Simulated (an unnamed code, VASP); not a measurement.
Two plane-wave programs on LaRe

File INCAR:

```
SYSTEM = LaRe
PREC     = Accurate       ! precision mode
ENCUT    = 500            ! plane-wave cutoff, eV
EDIFF    = 1E-6           ! SCF threshold, eV
ISMEAR   = 0              ! smearing method
SIGMA    = 0.05           ! smearing width, eV
LREAL    = .FALSE.        ! projectors in reciprocal space
LASPH    = .TRUE.         ! aspherical terms in the spheres
NELM     = 300            ! most SCF steps
ALGO     = All            ! electronic algorithm
ISIF     = 2              ! what is computed and relaxed
LWAVE    = .FALSE.        ! write WAVECAR
LCHARG   = .FALSE.        ! write CHGCAR
GGA      = PS             ! functional
NBANDS   = 16             ! bands
GGA_COMPAT= .FALSE.      
LMAXMIX  = 6              ! l up to which the mixer works
ISEARCH  = 1            
KPAR     = 4
```

KPOINTS

```
regular mesh
0
G
  8 8 8
  0 0 0
```

File POSCAR:

```
LaRe
1.0
    3.5447766951      0.0000000000      0.0000000000
    0.0000000000      3.5447766951      0.0000000000
    0.0000000000      0.0000000000      3.5447766951
La Re
1 1
Direct
    0.0000000000      0.0000000000      0.0000000000
    0.5000000000      0.5000000000      0.5000000000
```

Input for the unnamed code:

```yaml
crystal:
  lattice:
    - [3.5447766951, 0.0, 0.0]
    - [0.0, 3.5447766951, 0.0]
    - [0.0, 0.0, 3.5447766951]
  atoms:
    - { symbol: La, position: [0.0, 0.0, 0.0] }
    - { symbol: Re, position: [0.5, 0.5, 0.5] }
basis:
  ecutwfc: 420
  ecutrho_ratio: 4
kpoints:
  mp_grid: { grid: [8, 8, 8] }
hamiltonian:
  xc: pbesol
scf:
  occupations: { method: gaussian, width: 0.05 }
output:
  forces: true
  stress: true
  eigenvalues: true
```

Alike in both runs: task single point; functional PBEsol; k mesh 8 × 8 × 8; occupations gaussian, width 0.05 eV; no spin polarisation.

```csv
,VASP,unnamed code
version,VASP 6.6.1,unnamed code
potentials or method,"VASP PAW PBE potentials, release 64 (La, Re)","scalar-relativistic, plane waves, PAW"
plane-wave cutoff (eV),500,420
valence electrons in the cell,18,26
```

```csv
,VASP,unnamed code,unnamed code less VASP
gap on the k mesh at the Fermi level (eV),none,none,-
pressure (GPa),-2.1,-2.1,+0.04
```

VASP's potentials were made for PBE, not for PBEsol. A gap of «none» marks a metal or a gap that the smearing closes. VASP's potentials hold 18 valence electrons a cell and the unnamed code's 26, so a difference there can come from the potentials and not from the codes.

Neither program's run includes spin-orbit coupling.
